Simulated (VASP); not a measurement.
Runs of VASP 6.6.1 on Cu. The structure is that of space group Cmcm (No. 63), or close to it. The cells are those of the table. 

```csv
cell,further INCAR settings,gap on the mesh (eV),pressure (GPa),largest force (eV/Å)
"a = 4.227, b = 4.227, c = 2.534 Å, angles 90.0, 90.0, 148.4°, 2 atoms",ALGO = Fast; EDIFF = 1e-06; NBANDS = 18,none,(a),0.16
"a = 4.062, b = 4.062, c = 2.402 Å, angles 90.0, 90.0, 143.2°, 2 atoms",ALGO = Fast; EDIFF = 1e-06; NBANDS = 18,none,3.2,0.29
"a = 4.098, b = 4.098, c = 2.450 Å, angles 90.0, 90.0, 147.2°, 2 atoms",ALGO = Fast; EDIFF = 1e-06; NBANDS = 18,none,12.9,0.21
"a = 4.219, b = 4.219, c = 2.495 Å, angles 90.0, 90.0, 143.2°, 2 atoms",ALGO = Fast; EDIFF = 1e-06; NBANDS = 18,none,-10.5,0.30
"a = 4.344, b = 4.344, c = 2.597 Å, angles 90.0, 90.0, 147.2°, 2 atoms",ALGO = Fast; EDIFF = 1e-07; NBANDS = 18,none,(b),0.06
```

Alike in all rows: task single point; level PBEsol; potentials or basis VASP PAW PBE potentials, release 64 (Cu); no spin polarisation; k mesh 22 × 22 × 20; cutoff (eV) 520; smearing gaussian 0.15 eV.

Problem. Fill in the values left out.

Solution. (a) 1.7; (b) -12.2.

Caveats: the PAW data sets were made with another functional, which shifts forces and pressure a little; the stress differs along the axes, from -7 to 18 GPa (at least some runs); the stress differs along the axes, from -9 to 11 GPa (at least some runs); the stress differs along the axes, from 8 to 22 GPa (at least some runs); the stress differs along the axes, from -17 to -6 GPa (at least some runs); the stress differs along the axes, from -15 to -7 GPa (at least some runs).

A gap of «none» marks levels without a gap at the run's occupations.

Time and hardware: 5 timed runs behind this (PBEsol single point; inputs of 2 atoms) took 4.4 to 11 min of wall time each (median 5.7 min), on one MPI rank of Intel Xeon 6975P-C (Granite Rapids) or Intel Xeon Platinum 8488C (Sapphire Rapids). Launch command: `mpirun -np 1 vasp_std > vasp.out`. The hosts were shared with other jobs.
